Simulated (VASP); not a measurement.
A run of VASP 6.6.1 is set up as follows.

INCAR

```
SYSTEM = TiCo3
ALGO     = Normal         ! electronic algorithm
EDIFF    = 1E-6           ! SCF threshold, eV
ENCUT    = 520            ! plane-wave cutoff, eV
GGA      = PS             ! functional
ISIF     = 2              ! what is computed and relaxed
ISMEAR   = -1             ! smearing method
LASPH    = .TRUE.         ! aspherical terms in the spheres
LCHARG   = .FALSE.        ! write CHGCAR
LREAL    = .FALSE.        ! projectors in reciprocal space
LWAVE    = .FALSE.        ! write WAVECAR
NBANDS   = 28             ! bands
NELM     = 80             ! most SCF steps
PREC     = Accurate       ! precision mode
SIGMA    = 0.05           ! smearing width, eV
```

File KPOINTS:

```
k-points
0
G
  10 10 10
  0 0 0
```

POSCAR

```
TiCo3
1.0
    3.3424208696      0.0000000000      0.0000000000
    0.0000000000      3.3424208696      0.0000000000
    0.0000000000      0.0000000000      3.3424208696
Ti Co
1 3
Direct
    0.0000000000      0.0000000000      0.0000000000
    0.0000000000      0.5000000000      0.5000000000
    0.5000000000      0.0000000000      0.5000000000
    0.5000000000      0.5000000000      0.0000000000
```

Potentials or basis: VASP PAW PBE potentials, release 64 (Ti_sv, Co).

Launch:

```bash
$ cat potpaw_PBE.64/Ti_sv/POTCAR potpaw_PBE.64/Co/POTCAR > POTCAR
$ mpirun -np 1 vasp_std > vasp.out
```

Predict the pressure.

53.7 GPa.

Predict the band gap on the k mesh.

zero (an odd number of electrons rules out a gap without spin polarisation).

Caveat: the cell stands under pressure; the PAW data sets were made with another functional, which shifts forces and pressure a little; the run has no spin polarisation. Spin polarisation is off, so any magnetic state and its effect on volume and gap are missing.

The PBEsol single point behind this (4 atoms in its input) took 88 s of wall time on one MPI rank of Intel Xeon 8259CL. The host was shared, so the time is rough.
